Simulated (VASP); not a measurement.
Write the native input for VASP 6.6.1 that does the following.

| Item | Value |
| --- | --- |
| Task | relaxation of cell and atoms |
| Functional | PBE |
| Potentials or basis | VASP PAW PBE potentials, release 64 (Si) |
| Cutoff | 500 eV |
| k mesh | 4 × 4 × 4 |
| Occupations | gaussian, width 0.1 eV |
| Spin | no spin polarisation |
| Dipole correction | no |
| Further INCAR settings | ALGO = Normal; EDIFF = 1e-07; IBRION = 2; EDIFFG = -0.04; NSW = 90; ISIF = 3 |

The structure of Si lies in POSCAR:

```
Si
1.0
    2.1927441600     -3.7709216300      0.0000000000
    2.1927441600      3.7709216300      0.0000000000
    0.0000000000      0.0000000000      6.1694497300
Si
6
Direct
    0.5000000000      0.5000000000      0.2500000000
    0.5000000000      0.5000000000      0.7500000000
    0.3032527700      0.0916540700      0.0000000000
    0.6967472300      0.9083459300      0.0000000000
    0.0916540700      0.3032527700      0.5000000000
    0.9083459300      0.6967472300      0.5000000000
```

The cell was generated, and may not be a known phase.

These files were run (other wordings do the same):

INCAR

```
  PREC = Accurate
  ENCUT = 500
  EDIFF = 1E-7
  ISMEAR = 0
  SIGMA = 0.1
  LREAL = F
  LASPH = T
  NELM = 120
  ALGO = Normal
  ISIF = 3
  LWAVE = F
  LCHARG = F
  GGA = PE
  IBRION = 2
  NSW = 90
  EDIFFG = -0.04
  GGA_COMPAT = F
  NELMIN = 4
```

KPOINTS

```
Automatic mesh
0
Gamma
  4 4 4
```

Potentials or basis: VASP PAW PBE potentials, release 64 (Si).

The run is started by

```console
$ cat potpaw_PBE.64/Si/POTCAR > POTCAR
$ mpirun -np 1 vasp_std > vasp.out
```

It gave:

```
Relaxed volume                        : 21.48 Å³/atom
Relaxed cell                          : a = 4.677 Å, b = 4.677 Å, c = 7.107 Å, α = 90.00°, β = 90.00°, γ = 124.00°
Space group after relaxing (to 0.1 Å) : Cccm (No. 66)
Energy gained by relaxing             : 370.2 meV/atom
Ionic steps                           : 11
Pressure after relaxing               : 0.0 GPa
Largest force after relaxing          : 0.028 eV/Å
Band gap on the k mesh                : zero (bands 12 and 13 overlap by 0.34 eV)
```

Caveat: the k points lie up to 0.41 Å⁻¹ apart in the final cell; the volume moved by over 15 % at a fixed basis, so the end points are rough; semilocal functionals underestimate gaps, and a narrow one can read as zero.

Run time: 4.2 min on 1 thread of Intel Xeon 8481C, on a shared host, peak memory 0.21 GiB.
